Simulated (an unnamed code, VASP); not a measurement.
**Two plane-wave programs on Sn3Se2**

```xyz
10
Lattice="4.2821 0.0000 0.0000 0.0000 4.2821 0.0000 0.0000 0.0000 15.5644" Properties=species:S:1:pos:R:3 pbc="T T T"
Sn    4.2821    2.1410    6.1327
Sn    0.0000    2.1410   12.3476
Sn    2.1410    0.0000    9.4317
Sn    2.1410    0.0000    3.2168
Sn    2.1410    2.1410    0.0000
Sn    4.2821    0.0000    0.0000
Se    0.0000    2.1410    9.5126
Se    4.2821    2.1410    3.3251
Se    2.1410    4.2821    6.0517
Se    2.1410    0.0000   12.2393
```

Alike in both runs: task single point; functional PBE; k mesh 6 × 6 × 2; occupations gaussian, width 0.2 eV; no spin polarisation.

|  | VASP | unnamed code |
| --- | --- | --- |
| version | VASP 6.6.1 | unnamed code |
| potentials or method | VASP PAW PBE potentials, release 64 (Sn_d, Se) | scalar-relativistic, plane waves, PAW |
| plane-wave cutoff (eV) | 520 | 420 |
| valence electrons in the cell | 108 | 148 |

|  | VASP | unnamed code | unnamed code less VASP |
| --- | --- | --- | --- |
| gap on the k mesh at the Fermi level (eV) | none | none | - |
| pressure (GPa) | 0.0 | 0.0 | +0.01 |
| rms of the force components (eV/Å) | 0.013 | 0.011 | -0.0023 |

Atom by atom the forces differ by 0.005 eV/Å (rms over components). A gap of «none» marks a metal or a gap that the smearing closes. VASP's potentials hold 108 valence electrons a cell and the unnamed code's 148, so a difference there can come from the potentials and not from the codes.

Run times:

|  | VASP | unnamed code |
| --- | --- | --- |
| wall time | not given | 7.2 s |
| run on | 1 core | 4 threads |
| processor | Intel Xeon 6975P-C (Granite Rapids) | Arm Neoverse V1 |
| launch command | `mpirun -np 1 vasp_std > vasp.out` | `dft run input.yaml --threads 4 --pin off --max-ram 10240MiB --backend cpu --events-out ev --progress --plain --runs-dir out` |

Each run was timed once on a shared host, so it is rough. A run may also have computed things that aren't shown. The unnamed code was a development build.
